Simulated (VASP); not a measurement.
Runs of VASP 6.6.1 on V. The structure is that of space group Fd-3m (No. 227), or close to it. The cells are those of the table. This isn't the form of V at room conditions, which is bcc.

```csv
level,potentials or basis,cell,gap on the mesh (eV),pressure (GPa),moment (μB)
PBE,"VASP PAW PBE potentials, release 64 (V_sv)","a = 3.925 Å, angles 58.0°, 2 atoms",none,0.3,3.75
PBE,"VASP PAW PBE potentials, release 64 (V_sv)","a = 3.898 Å, angles 60.0°, 2 atoms",none,(a),(b)
PBE,"VASP PAW PBE potentials, release 64 (V_sv)","a = 3.929 Å, angles 60.0°, 2 atoms",none,-2.5,3.83
PBE,"VASP PAW PBE potentials, release 64 (V_sv)","a = 3.866 Å, angles 60.0°, 2 atoms",none,0.3,3.75
LDA,"VASP PAW LDA potentials, release 64 (V_sv)","a = 3.866 Å, angles 60.0°, 2 atoms",none,-9.2,2.07
```

Alike in all rows: task electric field gradients; spin collinear, ferromagnetic start; k mesh 10 × 10 × 10; cutoff (eV) 520; smearing fermi-dirac 0.08 eV.

Problem. Fill in the values left out.

Solution. (a) -1.2; (b) 3.79.

Caveats: the cell stands under tension (at least some runs).

A gap of «none» marks levels without a gap at the run's occupations.

Time and hardware: 5 timed runs behind this (inputs of 2 atoms) took 2.7 to 4.2 min of wall time each (median 3 min), on one MPI rank of AMD EPYC (Zen 3) or Intel Xeon 8481C. Launch command: `mpirun -np 1 vasp_std > vasp.out`. The hosts were shared with other jobs, which can slow a run.
